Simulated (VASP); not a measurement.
# Sn3O (P6_322) in VASP: relaxation of cell and atoms with PBE

Aim: the relaxation of cell and atoms of Sn3O with PBE.

Everything below comes from runs of VASP 6.6.1. Logs are shortened: lines on timing, memory, paths and dates and some standing lists are left out, and cuts for length are marked.

### Step 1. The cell of the first run

The structure is hexagonal, space group P6_322 (No. 182). Conventional cell: a = 6.054 Å, b = 6.054 Å, c = 5.785 Å, α = 90.00°, β = 90.00°, γ = 120.00°. Within 3.3 Å of Sn (site symmetry 2) lie 2 O at 2.48 Å. O (site symmetry 32) has 6 Sn at 2.48 Å within 3.3 Å.

### Step 2. Relaxation of cell and atoms, PBE

Input file INCAR:

```
SYSTEM = Sn3O
ALGO = Normal ; EDIFF = 1E-6
EDIFFG = -0.001 ; ENCUT = 600
GGA = PE ; IBRION = 2
ISIF = 3 ; ISMEAR = -1
LASPH = .True. ; LCHARG = .False.
LREAL = .False. ; LWAVE = .False.
NELM = 100 ; NSW = 80
PREC = Accurate ; SIGMA = 0.15
```

Input file KPOINTS:

```
k-points
0
Gamma
  6 6 6
  0 0 0
```

Input file POSCAR:

```
Sn3O
1.0
    6.0537377250      0.0000000000      0.0000000000
   -3.0268688625      5.2426906577      0.0000000000
    0.0000000000      0.0000000000      5.7848468339
Sn O
6 2
Direct
    0.3339176308      0.0000000000      0.0000000000
    0.3339176308      0.3339176308      0.5000000000
    0.0000000000      0.3339176308      0.0000000000
    0.6660823692      0.0000000000      0.5000000000
    0.6660823692      0.6660823692      0.0000000000
    0.0000000000      0.6660823692      0.5000000000
    0.3333333333      0.6666666667      0.2500000000
    0.6666666667      0.3333333333      0.7500000000
```

Potentials or basis: VASP PAW PBE potentials, release 64 (Sn_d, O).

On the command line:

```console
$ cat potpaw_PBE.64/Sn_d/POTCAR potpaw_PBE.64/O/POTCAR > POTCAR
$ mpirun -np 1 vasp_std > vasp.out
```

OUTCAR:

```text
SYSTEM = Sn3O
   EDIFF = 1E-6
   EDIFFG = -0.001
   ENCUT = 600
   GGA = PE
   IBRION = 2
   ISIF = 3
   ISMEAR = -1
   LASPH = .True.
   LREAL = .False.
   NELM = 100
   NSW = 80
   PREC = Accurate

 ion  position               nearest neighbor table
   1  0.334  0.000  0.000-   7 2.48   8 2.48   3 3.49   5 3.49   5 3.49   3 3.49   3 3.50   5 3.50
                             4 3.52   4 3.52   2 3.53   6 3.53   6 3.53   2 3.53
   2  0.334  0.334  0.500-   8 2.48   7 2.48   6 3.49   6 3.49   4 3.49   4 3.49   4 3.50   6 3.50
                             5 3.52   5 3.52   3 3.53   3 3.53   1 3.53   1 3.53
   3  0.000  0.334  0.000-   8 2.48   7 2.48   5 3.49   5 3.49   1 3.49   1 3.49   1 3.50   5 3.50
                             6 3.52   6 3.52   2 3.53   2 3.53   4 3.53   4 3.53
   4  0.666  0.000  0.500-   8 2.48   7 2.48   2 3.49   6 3.49   2 3.49   6 3.49   2 3.50   6 3.50
                             1 3.52   1 3.52   3 3.53   5 3.53   3 3.53   5 3.53
   5  0.666  0.666  0.000-   7 2.48   8 2.48   3 3.49   3 3.49   1 3.49   1 3.49   1 3.50   3 3.50
                             2 3.52   2 3.52   6 3.53   6 3.53   4 3.53   4 3.53
   6  0.000  0.666  0.500-   7 2.48   8 2.48   2 3.49   2 3.49   4 3.49   4 3.49   4 3.50   2 3.50
                             3 3.52   3 3.52   5 3.53   5 3.53   1 3.53   1 3.53
   7  0.333  0.667  0.250-   6 2.48   1 2.48   3 2.48   4 2.48   5 2.48   2 2.48
   8  0.667  0.333  0.750-   3 2.48   4 2.48   6 2.48   1 2.48   2 2.48   5 2.48

  LATTYP: Found a hexagonal cell.
 ALAT       =     6.0537377250
 C/A-ratio  =     0.9555826659

  Lattice vectors:

 A1 = (   6.0537377250,   0.0000000000,   0.0000000000)
 A2 = (  -3.0268688625,   5.2426906577,   0.0000000000)
 A3 = (   0.0000000000,   0.0000000000,   5.7848468339)

Analysis of symmetry for initial positions (statically):
=====================================================================
 Subroutine PRICEL returns:
 Original cell was already a primitive cell.

 Routine SETGRP: Setting up the symmetry group for a
 hexagonal supercell.

 Subroutine GETGRP returns: Found 12 space group operations
 (whereof  6 operations were pure point group operations)
 out of a pool of 24 trial point group operations.

The static configuration has the point symmetry D_3 .
 The point group associated with its full space group is D_6 .

Analysis of symmetry for dynamics (positions and initial velocities):
=====================================================================
 Subroutine PRICEL returns:
 Original cell was already a primitive cell.

 Routine SETGRP: Setting up the symmetry group for a
 hexagonal supercell.

 Subroutine GETGRP returns: Found 12 space group operations
 (whereof  6 operations were pure point group operations)
 out of a pool of 24 trial point group operations.

The dynamic configuration has the point symmetry D_3 .
 The point group associated with its full space group is D_6 .

 Subroutine INISYM returns: Found 12 space group operations
 (whereof  6 operations are pure point group operations),
 and found     1 'primitive' translations

----------------------------------------------------------------------------------------

                                     Primitive cell

  volume of cell :     183.5987

  direct lattice vectors                    reciprocal lattice vectors
     6.053737725  0.000000000  0.000000000     0.165187203  0.095370876  0.000000000
    -3.026868863  5.242690658  0.000000000     0.000000000  0.190741752  0.000000000
     0.000000000  0.000000000  5.784846834     0.000000000  0.000000000  0.172865424

  length of vectors
     6.053737725  6.053737725  5.784846834     0.190741752  0.190741752  0.172865424

  position of ions in fractional coordinates (direct lattice)
     0.333917631  0.000000000  0.000000000
     0.333917631  0.333917631  0.500000000
     1.000000000  0.333917631  0.000000000
     0.666082369  0.000000000  0.500000000
     0.666082369  0.666082369  0.000000000
     1.000000000  0.666082369  0.500000000
     0.333333333  0.666666667  0.250000000
     0.666666667  0.333333333  0.750000000

  ion indices of the primitive-cell ions
   primitive index   ion index
                 1           1
                 2           2
                 3           3
                 4           4
                 5           5
                 6           6
                 7           7
                 8           8

----------------------------------------------------------------------------------------

 KPOINTS: k-points

Automatic generation of k-mesh.
 Grid dimensions read from file:
 generate k-points for:    6    6    6

 Generating k-lattice:

  Cartesian coordinates                     Fractional coordinates (reciprocal lattice)
     0.027531200  0.015895146  0.000000000     0.166666667 -0.000000000  0.000000000
     0.000000000  0.031790292  0.000000000     0.000000000  0.166666667  0.000000000
     0.000000000  0.000000000  0.028810904     0.000000000  0.000000000  0.166666667

  Length of vectors
     0.031790292  0.031790292  0.028810904

  Shift w.r.t. Gamma in fractional coordinates (k-lattice)
     0.000000000  0.000000000  0.000000000

 Subroutine IBZKPT returns following result:
 ===========================================

 Found     28 irreducible k-points:

 Following reciprocal coordinates:
            Coordinates               Weight
  0.000000  0.000000  0.000000      1.000000
  0.166667  0.000000  0.000000      6.000000
  0.333333  0.000000  0.000000      6.000000
  0.500000 -0.000000  0.000000      3.000000
  0.166667  0.166667  0.000000      6.000000
  0.333333  0.166667  0.000000     12.000000
[... 16 lines left out ...]
  0.166667  0.000000  0.500000      6.000000
  0.333333  0.000000  0.500000      6.000000
 [... further k-points ...]
   k-points           NKPTS =     28   k-points in BZ     NKDIM =     28   number of bands    NBANDS=     57
   number of dos      NEDOS =    301   number of ions     NIONS =      8
   total plane-waves  NPLWV = 110592
   dimension x,y,z NGX =    48 NGY =   48 NGZ =   48
   dimension x,y,z NGXF=    96 NGYF=   96 NGZF=   96
   ions per type =               6   2
   NGX,Y,Z   is equivalent  to a cutoff of  13.18, 13.18, 13.79 a.u.
   NGXF,Y,Z  is equivalent  to a cutoff of  26.36, 26.36, 27.59 a.u.
 SYSTEM =  Sn3O
   PREC   = accura    normal or accurate (medium, high low for compatibility)
   ISTART =      0    job   : 0-new  1-cont  2-samecut
   ICHARG =      2    charge: 1-file 2-atom 10-const
   ISPIN  =      1    spin polarized calculation?
   LNONCOLLINEAR =      F non collinear calculations
   LSORBIT =      F    spin-orbit coupling
   LASPH  =      T    aspherical Exc in radial PAW
   ENCUT  =  600.0 eV  44.10 Ry    6.64 a.u.  12.09 12.09 11.55*2*pi/ulx,y,z
   NELM   =    100;   NELMIN=  2; NELMDL= -5     # of ELM steps
   EDIFF  = 0.1E-05   stopping-criterion for ELM
   LREAL  =      F    real-space projection
   EDIFFG = -.1E-02   stopping-criterion for IOM
   NSW    =     80    number of steps for IOM
   IBRION =      2    ionic relax: 0-MD 1-quasi-New 2-CG
   NFREE  =      1    steps in history (QN), initial steepest desc. (CG)
   ISIF   =      3    stress and relaxation
   ISYM   =      2    0-nonsym 1-usesym 2-fastsym
   POTIM  = 0.5000    time-step for ionic-motion
   TEBEG  =    0.0;   TEEND  =   0.0 temperature during run
   PSTRESS=    0.0 pullay stress
   NELECT =      96.0000    total number of electrons
   NUPDOWN=      -1.0000    fix difference up-down
   EMIN   =  10.00;   EMAX   =-10.00  energy-range for DOS
   EFERMI =   0.00;   METHOD = LEGACY
   ISMEAR =    -1;   SIGMA  =   0.15  broadening in eV -4-tet -1-fermi 0-gaus
   EFERMI_NEDOS =   21; number of points for ismear=-14 and -15
   IALGO  =     38    algorithm
   IMIX   =      4    mixing-type and parameters
     AMIX     =   0.40;   BMIX     =  1.00
     AMIX_MAG =   1.60;   BMIX_MAG =  1.00
  volume/ion in A,a.u.               =      22.95       154.87
  Fermi-wavevector in a.u.,A,eV,Ry     =   1.318890  2.492341 23.666948  1.739472
  Thomas-Fermi vector in A             =   2.448828
   LORBIT       =      0    0 simple, 1 ext, 2 COOP (PROOUT), +10 PAW based schemes
   GGA     = PE    functional components
   LHFCALC =     F    Hartree Fock is set to
   AEXX    =    0.0000 exact exchange contribution
   IVDW    =     0    specifies the selected vdW correction
   LEPSILON=     F    determine dielectric tensor
   LRPA    =     F    only Hartree local field effects (RPA)
 conjugate gradient relaxation of ions
 non-spin polarized calculation
  energy-cutoff  :      600.00
  volume of cell :      183.60
 maximum number of plane-waves:      6147
   NGX = 25   NGY = 25   NGZ = 23

--------------------------------------- Ionic step        1  -------------------------------------------

 number of electron      95.9999996 magnetization

 Free energy of the ion-electron system (eV)
  ---------------------------------------------------
  ext. energy  EPLUGINS =         0.00000000
  ---------------------------------------------------
  free energy    TOTEN  =       -35.02788037 eV

  energy without entropy =      -34.71470348  energy(sigma->0) =      -34.87129193

------------------------ aborting loop because EDIFF is reached ----------------------------------------

  FORCE on cell =-STRESS in cart. coord.  units (eV):
  Direction    XX          YY          ZZ          XY          YZ          ZX
  --------------------------------------------------------------------------------------
  -------------------------------------------------------------------------------------
  Total        0.1046520      0.1046520      0.2141306      0.0000000      0.0000000      0.0000000
  in kB        0.9132476      0.9132476      1.8686145      0.0000000      0.0000000      0.0000000
  external PRESSURE =       1.2317032 kB  Pullay stress =       0.0000000 kB
[... 107 lines left out ...]
  FREE ENERGIE OF THE ION-ELECTRON SYSTEM (eV)
  ---------------------------------------------------
  free  energy   TOTEN  =       -35.0284231445 eV

  energy  without entropy=      -34.7138686160  energy(sigma->0) =      -34.87114588

[... ionic steps 4 to 43 ...]

--------------------------------------- Ionic step       44  -------------------------------------------

 number of electron      96.0000020 magnetization

------------------------ aborting loop because EDIFF is reached ----------------------------------------

  FORCE on cell =-STRESS in cart. coord.  units (eV):
  Direction    XX          YY          ZZ          XY          YZ          ZX
  --------------------------------------------------------------------------------------
  -------------------------------------------------------------------------------------
  Total        0.0016133      0.0016133      0.0275909      0.0000000      0.0000000      0.0000000
  in kB        0.0141265      0.0141265      0.2415885      0.0000000      0.0000000      0.0000000
  external PRESSURE =       0.0899471 kB  Pullay stress =       0.0000000 kB
[... 69 lines left out ...]
  energy  without entropy=      -34.7216689596  energy(sigma->0) =      -34.87886128

--------------------------------------- Ionic step       46  -------------------------------------------

 number of electron      96.0000020 magnetization

 Free energy of the ion-electron system (eV)
  ---------------------------------------------------
  ext. energy  EPLUGINS =         0.00000000
  ---------------------------------------------------
  free energy    TOTEN  =       -35.03605323 eV

  energy without entropy =      -34.72167031  energy(sigma->0) =      -34.87886177

 E-fermi :   7.4945     XC(G=0): -10.3053

 val. band max:        7.4749388664   @ k =   0.3333   0.1667   0.3333
 cond. band min:       7.4974385475   @ k =   0.1667   0.0000   0.0000
 fundamental gap:      0.0224996811
 Fermi energy:         7.4944919046

 k-point     1 :       0.0000    0.0000    0.0000
  band No.  band energies     occupation
      1     -14.2687      2.00000
      2     -14.2181      2.00000
      3     -14.1479      2.00000
      4     -14.1389      2.00000
      5     -14.1389      2.00000
      6     -14.1351      2.00000
[... 1429 lines left out ...]
     56      10.5434      0.00000
     57      11.3896      0.00000

 [... further k-points ...]

------------------------ aborting loop because EDIFF is reached ----------------------------------------

  FORCE on cell =-STRESS in cart. coord.  units (eV):
  Direction    XX          YY          ZZ          XY          YZ          ZX
  --------------------------------------------------------------------------------------
  -------------------------------------------------------------------------------------
  Total        0.0004857      0.0004857      0.0034454      0.0000000      0.0000000      0.0000000
  in kB        0.0042524      0.0042524      0.0301668      0.0000000      0.0000000      0.0000000
  external PRESSURE =       0.0128905 kB  Pullay stress =       0.0000000 kB
[... 23 lines left out ...]
  FREE ENERGIE OF THE ION-ELECTRON SYSTEM (eV)
  ---------------------------------------------------
  free  energy   TOTEN  =       -35.0360532300 eV

  energy  without entropy=      -34.7216703108  energy(sigma->0) =      -34.87886177

 reached required accuracy - stopping structural energy minimisation
```

Wall time 52 min (1 thread of Intel Xeon 6975P-C (Granite Rapids), shared host); peak memory 0.51 GiB.

What came out:

- Free energy: -35.0361 eV
- Relaxed volume: 22.87 Å³/atom
- Relaxed cell: a = 5.908 Å, b = 5.908 Å, c = 6.054 Å, α = 90.00°, β = 90.00°, γ = 120.00°
- Space group after relaxing (to 0.1 Å): P6_322 (No. 182)
- Energy gained by relaxing: 1.0 meV/atom
- Ionic steps: 46
- Pressure after relaxing: 0.0 GPa
- Band gap on the k mesh: zero (bands 48 and 49 overlap by 1.15 eV)

The path:
| step | energy change (eV) | largest force (eV/Å) | pressure (GPa) | volume (Å³) |
| --- | --- | --- | --- | --- |
| 1 | 0.0000 | 0.0407 | 0.12 | 183.60 |
| 3 | -0.0005 | 0.0219 | -0.14 | 184.28 |
| 5 | -0.0019 | 0.0033 | -0.11 | 183.77 |
| 7 | -0.0020 | 0.0124 | -0.10 | 183.60 |
| 9 | -0.0022 | 0.0053 | 0.08 | 183.10 |
| 11 | -0.0036 | 0.0083 | 0.10 | 183.01 |
| 13 | -0.0056 | 0.0564 | 0.34 | 182.44 |
| 15 | -0.0063 | 0.0429 | 0.22 | 182.73 |
| 17 | -0.0071 | 0.0310 | -0.08 | 183.61 |
| 19 | -0.0072 | 0.0329 | -0.03 | 183.47 |
| 21 | -0.0075 | 0.0268 | -0.04 | 183.39 |
| 23 | -0.0081 | 0.0001 | -0.01 | 183.04 |
| 25 | -0.0081 | 0.0030 | 0.07 | 182.82 |
| 27 | -0.0081 | 0.0031 | 0.02 | 182.99 |
| 29 | -0.0081 | 0.0008 | -0.02 | 183.01 |
| 31 | -0.0081 | 0.0012 | 0.00 | 182.99 |
| 33 | -0.0081 | 0.0013 | 0.00 | 182.99 |
| 35 | -0.0081 | 0.0002 | 0.00 | 183.00 |
| 37 | -0.0082 | 0.0019 | 0.00 | 183.02 |
| 39 | -0.0082 | 0.0012 | -0.01 | 183.03 |
| 41 | -0.0082 | 0.0005 | 0.02 | 182.94 |
| 43 | -0.0082 | 0.0011 | 0.03 | 182.97 |
| 45 | -0.0082 | 0.0002 | 0.01 | 182.98 |
| 46 | -0.0082 | 0.0000 | 0.00 | 182.99 |

Final structure:
```cif
data_structure
_symmetry_space_group_name_H-M 'P 1'
_symmetry_Int_Tables_number 1
_cell_length_a 5.9077
_cell_length_b 5.9077
_cell_length_c 6.0540
_cell_angle_alpha 90.000
_cell_angle_beta 90.000
_cell_angle_gamma 120.000
_cell_volume 182.99
loop_
_atom_site_label
_atom_site_type_symbol
_atom_site_fract_x
_atom_site_fract_y
_atom_site_fract_z
_atom_site_occupancy
Sn1 Sn 0.33174 0.00000 0.00000 1
Sn2 Sn 0.33174 0.33174 0.50000 1
Sn3 Sn 0.00000 0.33174 0.00000 1
Sn4 Sn 0.66826 0.00000 0.50000 1
Sn5 Sn 0.66826 0.66826 0.00000 1
Sn6 Sn 0.00000 0.66826 0.50000 1
O1 O 0.33333 0.66667 0.25000 1
O2 O 0.66667 0.33333 0.75000 1
```

Caveat: spin-orbit coupling is left out, which moves the levels of the heavy elements.

The gap in the log of VASP goes by the Fermi energy; the results here count the filled bands.